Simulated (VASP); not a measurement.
# Zr (I4/mmm) in VASP: single point with r2SCAN

Aim: the single point of Zr with r2SCAN.

All numbers are computed with VASP 6.6.1; they aren't measurements. Logs are shortened: lines on timing, memory, paths and dates and some standing lists are left out, and cuts for length are marked.

### 1 The cell of the first run

Symmetry: I4/mmm, No. 139, tetragonal system. The conventional cell has a = 3.189 Å, b = 3.189 Å, c = 4.239 Å, α = 90.00°, β = 90.00°, γ = 90.00°. Zr (site symmetry 4/mmm) has 14 Zr at 3.09 to 4.24 Å within 4.3 Å.

### 2 Single point, r2SCAN (strain -0.0600 x Voigt [0, 0, 1, 0, 0, 0])

File POSCAR:

```
Zr
1.0
    0.0000000000      2.2550000000      2.1197000000
    2.2550000000      0.0000000000      2.1197000000
    2.2550000000      2.2550000000      0.0000000000
Zr
1
Direct
    0.0000000000      0.0000000000      0.0000000000
```

File INCAR.step1:

```
SYSTEM = Zr
PREC     = Accurate       ! precision mode
ENCUT    = 520            ! plane-wave cutoff, eV
ISMEAR   = 0              ! smearing method
SIGMA    = 0.15           ! smearing width, eV
LREAL    = .False.        ! projectors in reciprocal space
LASPH    = .True.         ! aspherical terms in the spheres
NELM     = 60             ! most SCF steps
NBANDS   = 12             ! bands
GGA      = PE             ! functional
ALGO     = Normal         ! electronic algorithm
EDIFF    = 1E-4           ! SCF threshold, eV
LWAVE    = .True.         ! write WAVECAR
LCHARG   = .False.        ! write CHGCAR
```

File INCAR.step2:

```
SYSTEM = Zr
PREC     = Accurate       ! precision mode
ENCUT    = 520            ! plane-wave cutoff, eV
EDIFF    = 1E-7           ! SCF threshold, eV
ISMEAR   = 0              ! smearing method
SIGMA    = 0.15           ! smearing width, eV
LREAL    = .False.        ! projectors in reciprocal space
LASPH    = .True.         ! aspherical terms in the spheres
NELM     = 60             ! most SCF steps
ALGO     = Normal         ! electronic algorithm
ISIF     = 2              ! what is computed and relaxed
LWAVE    = .False.        ! write WAVECAR
LCHARG   = .True.         ! write CHGCAR
METAGGA  = R2SCAN         ! meta-GGA
LMIXTAU  = .True.       
LELF     = .True.         ! ELF
LVHAR    = .True.       
NBANDS   = 12             ! bands
ISTART   = 1
```

File KPOINTS:

```
Automatic mesh
0
Gamma
  18 18 18
  0 0 0
```

Potentials or basis: VASP PAW PBE potentials, release 64 (Zr_sv).

Launch:

```
$ cat potpaw_PBE.64/Zr_sv/POTCAR > POTCAR
$ cp INCAR.step1 INCAR
$ mpirun -np 1 vasp_std > vasp.out
$ cp INCAR.step2 INCAR
$ mpirun -np 1 vasp_std > vasp.out
```

OUTCAR:

```text
SYSTEM = Zr
   PREC = Accurate
   ENCUT = 520
   EDIFF = 1E-7
   ISMEAR = 0
   LREAL = .False.
   LASPH = .True.
   NELM = 60
   ISIF = 2
   METAGGA = R2SCAN
   ISTART = 1

 ion  position               nearest neighbor table
   1  0.000  0.000  0.000-

  LATTYP: Found a body centered tetragonal cell.
 ALAT       =     3.1890515832
 C/A-ratio  =     1.3293607486

  Lattice vectors:

 A1 = (   0.0000000000,  -2.2550000000,  -2.1197000000)
 A2 = (   0.0000000000,   2.2550000000,  -2.1197000000)
 A3 = (   2.2550000000,   0.0000000000,   2.1197000000)

Analysis of symmetry for initial positions (statically):
=====================================================================
 Subroutine PRICEL returns:
 Original cell was already a primitive cell.

 Routine SETGRP: Setting up the symmetry group for a
 body centered tetragonal supercell.

 Subroutine GETGRP returns: Found 16 space group operations
 (whereof 16 operations were pure point group operations)
 out of a pool of 16 trial point group operations.

The static configuration has the point symmetry D_4h.

Analysis of symmetry for dynamics (positions and initial velocities):
=====================================================================
 Subroutine PRICEL returns:
 Original cell was already a primitive cell.

 Routine SETGRP: Setting up the symmetry group for a
 body centered tetragonal supercell.

 Subroutine GETGRP returns: Found 16 space group operations
 (whereof 16 operations were pure point group operations)
 out of a pool of 16 trial point group operations.

The dynamic configuration has the point symmetry D_4h.

 Subroutine INISYM returns: Found 16 space group operations
 (whereof 16 operations are pure point group operations),
 and found     1 'primitive' translations

----------------------------------------------------------------------------------------

                                     Primitive cell

  volume of cell :      21.5575

  direct lattice vectors                    reciprocal lattice vectors
     0.000000000  2.255000000  2.119700000    -0.221729490  0.221729490  0.235882436
     2.255000000  0.000000000  2.119700000     0.221729490 -0.221729490  0.235882436
     2.255000000  2.255000000  0.000000000     0.221729490  0.221729490 -0.235882436

  length of vectors
     3.094859139  3.094859139  3.189051583     0.392388146  0.392388146  0.392388146

  position of ions in fractional coordinates (direct lattice)
     0.000000000  0.000000000  0.000000000

  ion indices of the primitive-cell ions
   primitive index   ion index
                 1           1

----------------------------------------------------------------------------------------

 KPOINTS: Automatic mesh

Automatic generation of k-mesh.
 Grid dimensions read from file:
 generate k-points for:   18   18   18

 Generating k-lattice:

  Cartesian coordinates                     Fractional coordinates (reciprocal lattice)
    -0.012318305  0.012318305  0.013104580     0.055555556  0.000000000  0.000000000
     0.012318305 -0.012318305  0.013104580     0.000000000  0.055555556  0.000000000
     0.012318305  0.012318305 -0.013104580     0.000000000  0.000000000  0.055555556

  Length of vectors
     0.021799341  0.021799341  0.021799341

  Shift w.r.t. Gamma in fractional coordinates (k-lattice)
     0.000000000  0.000000000  0.000000000

 Subroutine IBZKPT returns following result:
 ===========================================

 Found    480 irreducible k-points:

 Following reciprocal coordinates:
            Coordinates               Weight
  0.000000  0.000000  0.000000      1.000000
  0.055556  0.000000  0.000000      8.000000
  0.111111  0.000000  0.000000      8.000000
  0.166667  0.000000  0.000000      8.000000
  0.222222  0.000000  0.000000      8.000000
  0.277778  0.000000  0.000000      8.000000
[... 16 lines left out ...]
 -0.277778  0.055556  0.000000      8.000000
 -0.222222  0.055556  0.000000      8.000000
 [... further k-points ...]
   k-points           NKPTS =    480   k-points in BZ     NKDIM =    480   number of bands    NBANDS=     12
   number of dos      NEDOS =    301   number of ions     NIONS =      1
   total plane-waves  NPLWV =  13824
   dimension x,y,z NGX =    24 NGY =   24 NGZ =   24
   dimension x,y,z NGXF=    48 NGYF=   48 NGZF=   48
   ions per type =               1
   NGX,Y,Z   is equivalent  to a cutoff of  12.89, 12.89, 12.51 a.u.
   NGXF,Y,Z  is equivalent  to a cutoff of  25.78, 25.78, 25.02 a.u.
 SYSTEM =  Zr
   PREC   = accura    normal or accurate (medium, high low for compatibility)
   ISTART =      1    job   : 0-new  1-cont  2-samecut
   ICHARG =      0    charge: 1-file 2-atom 10-const
   ISPIN  =      1    spin polarized calculation?
   LNONCOLLINEAR =      F non collinear calculations
   LSORBIT =      F    spin-orbit coupling
   LASPH  =      T    aspherical Exc in radial PAW
   ENCUT  =  520.0 eV  38.22 Ry    6.18 a.u.   5.75  5.75  5.93*2*pi/ulx,y,z
   NELM   =     60;   NELMIN=  2; NELMDL=  0     # of ELM steps
   EDIFF  = 0.1E-06   stopping-criterion for ELM
   LREAL  =      F    real-space projection
   EDIFFG = 0.1E-05   stopping-criterion for IOM
   NSW    =      0    number of steps for IOM
   IBRION =     -1    ionic relax: 0-MD 1-quasi-New 2-CG
   NFREE  =      0    steps in history (QN), initial steepest desc. (CG)
   ISIF   =      2    stress and relaxation
   ISYM   =      2    0-nonsym 1-usesym 2-fastsym
   POTIM  = 0.5000    time-step for ionic-motion
   TEBEG  =    0.0;   TEEND  =   0.0 temperature during run
   PSTRESS=    0.0 pullay stress
   NELECT =      12.0000    total number of electrons
   NUPDOWN=      -1.0000    fix difference up-down
   EMIN   =  10.00;   EMAX   =-10.00  energy-range for DOS
   EFERMI =   0.00;   METHOD = LEGACY
   ISMEAR =     0;   SIGMA  =   0.15  broadening in eV -4-tet -1-fermi 0-gaus
   EFERMI_NEDOS =   21; number of points for ismear=-14 and -15
   IALGO  =     38    algorithm
   IMIX   =      4    mixing-type and parameters
     AMIX     =   0.40;   BMIX     =  1.00
     AMIX_MAG =   1.60;   BMIX_MAG =  1.00
  volume/ion in A,a.u.               =      21.56       145.48
  Fermi-wavevector in a.u.,A,eV,Ry     =   1.346696  2.544886 24.675374  1.813589
  Thomas-Fermi vector in A             =   2.474507
   LORBIT       =      0    0 simple, 1 ext, 2 COOP (PROOUT), +10 PAW based schemes
   METAGGA = R2SCAN    functional components
   LHFCALC =     F    Hartree Fock is set to
   AEXX    =    0.0000 exact exchange contribution
   IVDW    =     0    specifies the selected vdW correction
   LEPSILON=     F    determine dielectric tensor
   LRPA    =     F    only Hartree local field effects (RPA)
 non-spin polarized calculation
 Gauss-broadening in eV      SIGMA  =   0.15
  energy-cutoff  :      520.00
  volume of cell :       21.56
 maximum number of plane-waves:       598
   NGX = 11   NGY = 11   NGZ = 11

 number of electron      12.0000000 magnetization

 Free energy of the ion-electron system (eV)
  ---------------------------------------------------
  ext. energy  EPLUGINS =         0.00000000
  ---------------------------------------------------
  free energy    TOTEN  =       -22.65472563 eV

  energy without entropy =      -22.64054065  energy(sigma->0) =      -22.64763314

 E-fermi :   9.7868     XC(G=0): -12.3569

 val. band max:        9.7863066126   @ k =   0.5000   0.1111   0.2222
 cond. band min:       9.7877117991   @ k =   0.2222   0.1667   0.0556
 fundamental gap:      0.0014051865
 Fermi energy:         9.7867851284

 k-point     1 :       0.0000    0.0000    0.0000
  band No.  band energies     occupation
      1     -40.4605      2.00000
      2     -17.1346      2.00000
      3     -17.1346      2.00000
      4     -17.1285      2.00000
      5       3.7936      2.00000
      6      10.7531      0.00000
      7      10.7531      0.00000
      8      11.4041      0.00000
      9      13.2970      0.00000
     10      14.2129      0.00000
     11      20.8557      0.00000
     12      25.0670      0.00000

 k-point     2 :       0.0556    0.0000    0.0000
  band No.  band energies     occupation
      1     -40.4543      2.00000
      2     -17.1748      2.00000
      3     -17.1412      2.00000
      4     -17.1340      2.00000
      5       3.9082      2.00000
      6      10.7001      0.00000
      7      10.8044      0.00000
      8      11.3935      0.00000
      9      13.2522      0.00000
     10      14.1411      0.00000
     11      21.1111      0.00000
     12      24.8641      0.00000

 k-point     3 :       0.1111    0.0000    0.0000
  band No.  band energies     occupation
      1     -40.4364      2.00000
      2     -17.2952      2.00000
      3     -17.1600      2.00000
      4     -17.1439      2.00000
      5       4.2385      2.00000
      6      10.4916      0.00000
      7      10.9312      0.00000
      8      11.4465      0.00000
      9      13.1634      0.00000
     10      13.9656      0.00000
     11      21.7852      0.00000
     12      24.1726      0.00000

 k-point     4 :       0.1667    0.0000    0.0000
  band No.  band energies     occupation
      1     -40.4088      2.00000
      2     -17.4762      2.00000
      3     -17.1888      2.00000
      4     -17.1588      2.00000
      5       4.7420      2.00000
      6      10.1682      0.00032
      7      11.0452      0.00000
      8      11.5837      0.00000
      9      13.1610      0.00000
     10      13.7947      0.00000
     11      22.3732      0.00000
     12      23.6592      0.00000

 k-point     5 :       0.2222    0.0000    0.0000
  band No.  band energies     occupation
      1     -40.3748      2.00000
      2     -17.6928      2.00000
      3     -17.2237      2.00000
      4     -17.1769      2.00000
      5       5.3391      2.00000
      6       9.8820      0.36947
      7      11.0340      0.00000
      8      11.6818      0.00000
      9      13.3968      0.00000
     10      13.7808      0.00000
     11      21.8726      0.00000
     12      24.3381      0.00000
[... 228 lines left out ...]
      1     -40.2660      2.00000
      2     -18.3089      2.00000
      3     -17.3265      2.00000
      4     -17.2745      2.00000
      5       6.5914      2.00000
      6      10.3740      0.00000
      7      10.5523      0.00000
      8      11.2432      0.00000
      9      15.1137      0.00000
     10      15.5336      0.00000
     11      20.5845      0.00000
     12      22.3772      0.00000

 k-point    22 :      -0.3333    0.0556    0.0000
  band No.  band energies     occupation
      1     -40.2918      2.00000
      2     -18.1613      2.00000
      3     -17.2961      2.00000
      4     -17.2667      2.00000
      5       6.4620      2.00000
      6      10.0130      0.03293
      7      10.7149      0.00000
      8      11.2723      0.00000
      9      14.3751      0.00000
     10      15.1257      0.00000
     11      20.8594      0.00000
     12      23.6307      0.00000

 k-point    23 :      -0.2778    0.0556    0.0000
  band No.  band energies     occupation
      1     -40.3248      2.00000
      2     -17.9685      2.00000
      3     -17.2600      2.00000
      4     -17.2523      2.00000
      5       6.1309      2.00000
      6       9.7638      1.17137
      7      10.9227      0.00000
      8      11.4086      0.00000
      9      13.6537      0.00000
     10      14.6533      0.00000
     11      21.3717      0.00000
     12      24.6874      0.00000

 k-point    24 :      -0.2222    0.0556    0.0000
  band No.  band energies     occupation
      1     -40.3608      2.00000
      2     -17.7518      2.00000
      3     -17.2327      2.00000
      4     -17.2224      2.00000
      5       5.6005      2.00000
      6       9.7754      1.08553
      7      11.1112      0.00000
      8      11.5583      0.00000
      9      13.0848      0.00000
     10      14.2586      0.00000
     11      22.0347      0.00000
     12      24.6546      0.00000

 [... further k-points ...]
[... 5 lines left out ...]
  --------------------------------------------------------------------------------------
  -------------------------------------------------------------------------------------
  Total        0.9787682      0.9787682      1.2468695      0.0000000      0.0000000     -0.0000000
  in kB       72.7432888     72.7432888     92.6689209      0.0000000      0.0000000     -0.0000000
  external PRESSURE =      79.3851662 kB  Pullay stress =       0.0000000 kB

 VOLUME and BASIS-vectors are now :
 -----------------------------------------------------------------------------
  energy-cutoff  :      520.00
  volume of cell :       21.56
      direct lattice vectors                 reciprocal lattice vectors
     0.000000000  2.255000000  2.119700000    -0.221729490  0.221729490  0.235882436
     2.255000000  0.000000000  2.119700000     0.221729490 -0.221729490  0.235882436
     2.255000000  2.255000000  0.000000000     0.221729490  0.221729490 -0.235882436

 POSITION                                       TOTAL-FORCE (eV/Angst)
 -----------------------------------------------------------------------------------
      0.00000      0.00000      0.00000         0.000000      0.000000      0.000000
 -----------------------------------------------------------------------------------
    total drift:                                0.000000      0.000000      0.000000

  FREE ENERGIE OF THE ION-ELECTRON SYSTEM (eV)
  ---------------------------------------------------
  free  energy   TOTEN  =       -22.6547256266 eV

  energy  without entropy=      -22.6405406534  energy(sigma->0) =      -22.64763314
```

Wall time 1.9 min (1 thread of Intel Xeon 6975P-C (Granite Rapids), shared host); peak memory 0.23 GiB.

Results:

| Item | Value |
| --- | --- |
| Free energy | -22.6547 eV |
| Pressure | 7.9 GPa |
| Band gap on the k mesh | zero (bands 6 and 7 overlap by 1.79 eV) |

Caveat: the cell differs from its parent crystal (strain -0.0600 x Voigt [0, 0, 1, 0, 0, 0]); the cell stands under pressure; the PAW data sets were made with another functional, which shifts forces and pressure a little.
